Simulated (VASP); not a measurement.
A run of VASP 6.6.1 is set up as follows.

File INCAR:

```
SYSTEM = Y2F
PREC     = Accurate       ! precision mode
ENCUT    = 600            ! plane-wave cutoff, eV
EDIFF    = 1E-6           ! SCF threshold, eV
ISMEAR   = 0              ! smearing method
SIGMA    = 0.2            ! smearing width, eV
LREAL    = .False.        ! projectors in reciprocal space
LASPH    = .True.         ! aspherical terms in the spheres
NELM     = 120            ! most SCF steps
ALGO     = Normal         ! electronic algorithm
ISIF     = 2              ! what is computed and relaxed
LWAVE    = .False.        ! write WAVECAR
LCHARG   = .True.         ! write CHGCAR
GGA      = PE             ! functional
LELF     = .True.         ! ELF
LVHAR    = .True.       
NBANDS   = 38             ! bands
GGA_COMPAT= .False.
```

File KPOINTS:

```
Automatic mesh
0
Gamma
  3 3 5
  0 0 0
```

POSCAR

```
Y2F
1.0
    5.9735885715      0.0000000000      0.0000000000
    0.0000000000      5.9735885715      0.0000000000
    0.0000000000      0.0000000000      3.7730082616
Y F
4 2
Direct
    0.2924538374      0.2924538374      0.0000000000
    0.2075461626      0.7924538374      0.5000000000
    0.7075461626      0.7075461626      0.0000000000
    0.7924538374      0.2075461626      0.5000000000
    0.0000000000      0.0000000000      0.0000000000
    0.5000000000      0.5000000000      0.5000000000
```

Potentials or basis: VASP PAW PBE potentials, release 64 (Y_sv, F).

Run with:

```sh
$ cat potpaw_PBE.64/Y_sv/POTCAR potpaw_PBE.64/F/POTCAR > POTCAR
$ mpirun -np 1 vasp_std > vasp.out
```

Question: Estimate the band gap on the k mesh.

Answer: Zero (bands 29 and 30 overlap by 0.34 eV).

Question: What does it give for the largest force?

Answer: 0.015 eV/Å.

Stress tensor (GPa, compression positive):
```
-0.06  0.00  0.00
 0.00 -0.06  0.00
 0.00  0.00  0.12
```

Cost: the PBE single point behind this (6 atoms in its input) needed 88 s (wall time) on one MPI rank of Intel Xeon 8481C. The host was shared with other jobs.
